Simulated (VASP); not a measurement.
# Mg3SnO4 (R-3m) in VASP: relaxation of cell and atoms with PBE

Aim: the relaxation of cell and atoms of Mg3SnO4 with PBE.

Everything below comes from runs of VASP 6.6.1. Logs are shortened: lines on timing, memory, paths and dates and some standing lists are left out, and cuts for length are marked.

**1. The cell of the first run**

It takes space group R-3m (No. 166, trigonal). The conventional cell has a = 5.791 Å, b = 5.791 Å, c = 12.909 Å, α = 90.00°, β = 90.00°, γ = 120.00°. Mg (site symmetry 2/m) has 6 O at 2.72 Å and 2 Sn at 2.90 Å and 4 Mg at 2.90 Å within 3.6 Å. Sn (site symmetry -3m) has 6 O at 2.72 Å and 6 Mg at 2.90 Å within 3.6 Å. Within 3.6 Å of O (site symmetry 2/m) lie 2 Sn at 2.72 Å and 4 Mg at 2.72 Å and 6 O at 2.90 Å. Within 3.6 Å of O (site symmetry -3m) lie 6 Mg at 2.72 Å and 6 O at 2.90 Å.

The cell was generated, and may not be a known phase.

**2. Relaxation of cell and atoms, PBE**

Contents of INCAR:

```
PREC = Accurate
ENCUT = 600
EDIFF = 1E-7
ISMEAR = 0
SIGMA = 0.15
LREAL = False
LASPH = True
NELM = 120
ALGO = Normal
ISIF = 3
LWAVE = False
LCHARG = False
GGA = PE
IBRION = 2
NSW = 36
EDIFFG = -0.08
GGA_COMPAT = False
NELMIN = 4
```

Contents of KPOINTS:

```
Automatic mesh
0
Gamma
  3 3 3
```

Contents of POSCAR:

```
Mg3SnO4
1.0
    2.8956456500      1.6718018000      4.3031385300
   -2.8956456500      1.6718018000      4.3031385300
    0.0000000000     -3.3436035900      4.3031385300
Mg Sn O
3 1 4
Direct
    0.0000000000      0.0000000000      0.5000000000
    0.5000000000      0.0000000000      0.0000000000
    0.0000000000      0.5000000000      0.0000000000
    0.5000000000      0.5000000000      0.5000000000
    0.5000000000      0.5000000000      0.0000000000
    0.0000000000      0.5000000000      0.5000000000
    0.5000000000      0.0000000000      0.5000000000
    0.0000000000      0.0000000000      0.0000000000
```

Potentials or basis: VASP PAW PBE potentials, release 64 (Mg, Sn_d, O).

Command:

```sh
$ cat potpaw_PBE.64/Mg/POTCAR potpaw_PBE.64/Sn_d/POTCAR potpaw_PBE.64/O/POTCAR > POTCAR
$ mpirun -np 1 vasp_std > vasp.out
```

OUTCAR:

```text
PREC = Accurate
   ENCUT = 600
   EDIFF = 1E-7
   ISMEAR = 0
   LREAL = False
   LASPH = True
   NELM = 120
   ISIF = 3
   GGA = PE
   IBRION = 2
   NSW = 36
   EDIFFG = -0.08
   NELMIN = 4

 ion  position               nearest neighbor table
   1  0.000  0.000  0.500-   8 2.72   8 2.72   6 2.72   7 2.72   6 2.72   7 2.72   4 2.90   4 2.90
                             2 2.90   2 2.90   3 2.90   3 2.90
   2  0.500  0.000  0.000-   7 2.72   7 2.72   8 2.72   5 2.72   5 2.72   8 2.72   3 2.90   3 2.90
                             1 2.90   1 2.90   4 2.90   4 2.90
   3  0.000  0.500  0.000-   6 2.72   6 2.72   8 2.72   5 2.72   8 2.72   5 2.72   2 2.90   2 2.90
                             1 2.90   1 2.90   4 2.90   4 2.90
   4  0.500  0.500  0.500-   5 2.72   5 2.72   7 2.72   6 2.72   7 2.72   6 2.72   1 2.90   1 2.90
                             2 2.90   3 2.90   3 2.90   2 2.90
   5  0.500  0.500  0.000-   4 2.72   4 2.72   2 2.72   3 2.72   2 2.72   3 2.72
   6  0.000  0.500  0.500-   3 2.72   3 2.72   4 2.72   1 2.72   1 2.72   4 2.72
   7  0.500  0.000  0.500-   2 2.72   2 2.72   4 2.72   1 2.72   4 2.72   1 2.72
   8  0.000  0.000  0.000-   1 2.72   1 2.72   3 2.72   2 2.72   3 2.72   2 2.72

  LATTYP: Found a trigonal (rhomboedric) cell.
 ALAT       =     5.4494665975
 COS(alpha) =     0.4353064396

  Lattice vectors:

 A1 = (   2.8956456500,   1.6718018000,   4.3031385300)
 A2 = (  -2.8956456500,   1.6718018000,   4.3031385300)
 A3 = (   0.0000000000,  -3.3436035900,   4.3031385300)

Analysis of symmetry for initial positions (statically):
=====================================================================
 Subroutine PRICEL returns:
 Original cell was already a primitive cell.

 Routine SETGRP: Setting up the symmetry group for a
 trigonal (rhombohedral) supercell.

 Subroutine GETGRP returns: Found 12 space group operations
 (whereof 12 operations were pure point group operations)
 out of a pool of 12 trial point group operations.

The static configuration has the point symmetry D_3d.

Analysis of symmetry for dynamics (positions and initial velocities):
=====================================================================
 Subroutine PRICEL returns:
 Original cell was already a primitive cell.

 Routine SETGRP: Setting up the symmetry group for a
 trigonal (rhombohedral) supercell.

 Subroutine GETGRP returns: Found 12 space group operations
 (whereof 12 operations were pure point group operations)
 out of a pool of 12 trial point group operations.

The dynamic configuration has the point symmetry D_3d.

 Subroutine INISYM returns: Found 12 space group operations
 (whereof 12 operations are pure point group operations),
 and found     1 'primitive' translations

----------------------------------------------------------------------------------------

                                     Primitive cell

  volume of cell :     124.9876

  direct lattice vectors                    reciprocal lattice vectors
     2.895645650  1.671801800  4.303138530     0.172673062  0.099692839  0.077462840
    -2.895645650  1.671801800  4.303138530    -0.172673062  0.099692839  0.077462840
     0.000000000 -3.343603590  4.303138530     0.000000000 -0.199385677  0.077462841

  length of vectors
     5.449466597  5.449466597  5.449466595     0.213904511  0.213904511  0.213904511

  position of ions in fractional coordinates (direct lattice)
     0.000000000  0.000000000  0.500000000
     0.500000000  1.000000000  0.000000000
     1.000000000  0.500000000  0.000000000
     0.500000000  0.500000000  0.500000000
     0.500000000  0.500000000  0.000000000
     1.000000000  0.500000000  0.500000000
     0.500000000  1.000000000  0.500000000
     0.000000000  0.000000000  0.000000000

  ion indices of the primitive-cell ions
   primitive index   ion index
                 1           1
                 2           2
                 3           3
                 4           4
                 5           5
                 6           6
                 7           7
                 8           8

----------------------------------------------------------------------------------------

 KPOINTS: Automatic mesh

Automatic generation of k-mesh.
 Grid dimensions read from file:
 generate k-points for:    3    3    3

 Generating k-lattice:

  Cartesian coordinates                     Fractional coordinates (reciprocal lattice)
     0.057557687  0.033230946  0.025820947     0.333333333 -0.000000000  0.000000000
    -0.057557687  0.033230946  0.025820947    -0.000000000  0.333333333  0.000000000
     0.000000000 -0.066461892  0.025820947     0.000000000  0.000000000  0.333333333

  Length of vectors
     0.071301504  0.071301504  0.071301504

  Shift w.r.t. Gamma in fractional coordinates (k-lattice)
     0.000000000  0.000000000  0.000000000

 Subroutine IBZKPT returns following result:
 ===========================================

 Found      6 irreducible k-points:

 Following reciprocal coordinates:
            Coordinates               Weight
  0.000000  0.000000  0.000000      1.000000
  0.333333  0.000000 -0.000000      6.000000
  0.333333  0.333333 -0.000000      6.000000
 -0.333333  0.333333  0.000000      6.000000
  0.333333  0.333333  0.333333      2.000000
 -0.333333  0.333333  0.333333      6.000000
   k-points           NKPTS =      6   k-points in BZ     NKDIM =      6   number of bands    NBANDS=     27
   number of dos      NEDOS =    301   number of ions     NIONS =      8
   total plane-waves  NPLWV = 110592
   dimension x,y,z NGX =    48 NGY =   48 NGZ =   48
   dimension x,y,z NGXF=    96 NGYF=   96 NGZF=   96
   ions per type =               3   1   4
   NGX,Y,Z   is equivalent  to a cutoff of  14.64, 14.64, 14.64 a.u.
   NGXF,Y,Z  is equivalent  to a cutoff of  29.29, 29.29, 29.29 a.u.
 SYSTEM =  unknown system
   PREC   = accura    normal or accurate (medium, high low for compatibility)
   ISTART =      0    job   : 0-new  1-cont  2-samecut
   ICHARG =      2    charge: 1-file 2-atom 10-const
   ISPIN  =      1    spin polarized calculation?
   LNONCOLLINEAR =      F non collinear calculations
   LSORBIT =      F    spin-orbit coupling
   LASPH  =      T    aspherical Exc in radial PAW
   ENCUT  =  600.0 eV  44.10 Ry    6.64 a.u.  10.88 10.88 10.88*2*pi/ulx,y,z
   NELM   =    120;   NELMIN=  4; NELMDL= -5     # of ELM steps
   EDIFF  = 0.1E-06   stopping-criterion for ELM
   LREAL  =      F    real-space projection
   EDIFFG = -.8E-01   stopping-criterion for IOM
   NSW    =     36    number of steps for IOM
   IBRION =      2    ionic relax: 0-MD 1-quasi-New 2-CG
   NFREE  =      1    steps in history (QN), initial steepest desc. (CG)
   ISIF   =      3    stress and relaxation
   ISYM   =      2    0-nonsym 1-usesym 2-fastsym
   POTIM  = 0.5000    time-step for ionic-motion
   TEBEG  =    0.0;   TEEND  =   0.0 temperature during run
   PSTRESS=    0.0 pullay stress
   NELECT =      44.0000    total number of electrons
   NUPDOWN=      -1.0000    fix difference up-down
   EMIN   =  10.00;   EMAX   =-10.00  energy-range for DOS
   EFERMI =   0.00;   METHOD = LEGACY
   ISMEAR =     0;   SIGMA  =   0.15  broadening in eV -4-tet -1-fermi 0-gaus
   EFERMI_NEDOS =   21; number of points for ismear=-14 and -15
   IALGO  =     38    algorithm
   IMIX   =      4    mixing-type and parameters
     AMIX     =   0.40;   BMIX     =  1.00
     AMIX_MAG =   1.60;   BMIX_MAG =  1.00
  volume/ion in A,a.u.               =      15.62       105.43
  Fermi-wavevector in a.u.,A,eV,Ry     =   1.155944  2.184417 18.180194  1.336207
  Thomas-Fermi vector in A             =   2.292568
   LORBIT       =      0    0 simple, 1 ext, 2 COOP (PROOUT), +10 PAW based schemes
   GGA     = PE    functional components
   LHFCALC =     F    Hartree Fock is set to
   AEXX    =    0.0000 exact exchange contribution
   IVDW    =     0    specifies the selected vdW correction
   LEPSILON=     F    determine dielectric tensor
   LRPA    =     F    only Hartree local field effects (RPA)
 conjugate gradient relaxation of ions
 non-spin polarized calculation
 Gauss-broadening in eV      SIGMA  =   0.15
  energy-cutoff  :      600.00
  volume of cell :      124.99
 maximum number of plane-waves:      4178
 NGX is ok and might be reduce to    48

--------------------------------------- Ionic step        1  -------------------------------------------

 number of electron      43.9999997 magnetization

 Free energy of the ion-electron system (eV)
  ---------------------------------------------------
  ext. energy  EPLUGINS =         0.00000000
  ---------------------------------------------------
  free energy    TOTEN  =       -28.48196350 eV

  energy without entropy =      -28.35765506  energy(sigma->0) =      -28.41980928

 E-fermi :   2.8341     XC(G=0):  -9.6439

 val. band max:        2.8087132460   @ k =  -0.3333   0.3333   0.0000
 cond. band min:       2.8756375430   @ k =   0.3333   0.3333  -0.0000
 fundamental gap:      0.0669242970
 Fermi energy:         2.8341265995

 k-point     1 :       0.0000    0.0000    0.0000
  band No.  band energies     occupation
      1     -18.4224      2.00000
      2     -18.4224      2.00000
      3     -18.3480      2.00000
      4     -18.3403      2.00000
      5     -18.3403      2.00000
      6     -13.8303      2.00000
[... 250 lines left out ...]
  energy  without entropy=      -41.1710033913  energy(sigma->0) =      -41.17488665

--------------------------------------- Ionic step        3  -------------------------------------------

 number of electron      44.0000000 magnetization

 E-fermi :  27.3412     XC(G=0): -16.1383

 val. band max:       27.2764657823   @ k =   0.0000   0.0000   0.0000
 cond. band min:      27.4829045065   @ k =   0.3333   0.0000  -0.0000
 fundamental gap:      0.2064387242
 Fermi energy:        27.3411741788

 k-point     1 :       0.0000    0.0000    0.0000
  band No.  band energies     occupation
      1     -12.7093      2.00000
      2      -6.6191      2.00000
      3      -4.5378      2.00000
      4      -4.5378      2.00000
      5      -2.8707      2.00000
      6      -2.8707      2.00000
[... 418 lines left out ...]
  energy  without entropy=      -44.0696554979  energy(sigma->0) =      -44.07030926

--------------------------------------- Ionic step        9  -------------------------------------------

 number of electron      44.0000006 magnetization

 Free energy of the ion-electron system (eV)
  ---------------------------------------------------
  ext. energy  EPLUGINS =         0.00000000
  ---------------------------------------------------
  free energy    TOTEN  =       -44.08109020 eV

  energy without entropy =      -44.07988803  energy(sigma->0) =      -44.08048911

 E-fermi :   7.2929     XC(G=0): -10.6308

 val. band max:        7.0202368529   @ k =   0.3333   0.3333   0.3333
 cond. band min:       7.4938864130   @ k =   0.0000   0.0000   0.0000
 fundamental gap:      0.4736495600
 Fermi energy:         7.2929301654

 k-point     1 :       0.0000    0.0000    0.0000
  band No.  band energies     occupation
      1     -14.8919      2.00000
      2     -14.8919      2.00000
      3     -14.4573      2.00000
      4     -14.4573      2.00000
      5     -14.4569      2.00000
      6     -13.2932      2.00000
[... 204 lines left out ...]
  FREE ENERGIE OF THE ION-ELECTRON SYSTEM (eV)
  ---------------------------------------------------
  free  energy   TOTEN  =       -44.0810901965 eV

  energy  without entropy=      -44.0798880286  energy(sigma->0) =      -44.08048911

 reached required accuracy - stopping structural energy minimisation
```

Run time: 6.4 min. Hardware: 1 thread of Intel Xeon 8481C, shared host; peak memory 0.36 GiB.

What came out:

```
Free energy                           : -44.0811 eV
Relaxed volume                        : 11.98 Å³/atom
Relaxed cell                          : a = 4.576 Å, b = 4.576 Å, c = 4.576 Å, α = 89.72°, β = 89.72°, γ = 89.72°
Space group after relaxing (to 0.1 Å) : Pm-3m (No. 221)
Pressure after relaxing               : -0.3 GPa
Band gap on the k mesh                : 0.47 eV (least direct gap 2.35 eV)
```

Stress tensor (GPa, compression positive):
```
 0.00  0.00  0.00
 0.00  0.00  0.00
 0.00  0.00 -0.83
```

Final structure:
```
Mg Sn O
1.0
     3.22761    1.86346    2.65479
    -3.22761    1.86346    2.65479
     0.00000   -3.72692    2.65479
Mg Sn O
3 1 4
Direct
  0.00000 0.00000 0.50000
  0.50000 0.00000 0.00000
  0.00000 0.50000 0.00000
  0.50000 0.50000 0.50000
  0.50000 0.50000 0.00000
  0.00000 0.50000 0.50000
  0.50000 0.00000 0.50000
  0.00000 0.00000 0.00000
```

Caveat: the k points lie up to 0.46 Å⁻¹ apart in the final cell; the volume moved by over 15 % at a fixed basis, so the end points are rough; semilocal functionals underestimate gaps, and a narrow one can read as zero; spin-orbit coupling is left out, which moves the levels of the heavy elements. A k mesh can miss the band edges.
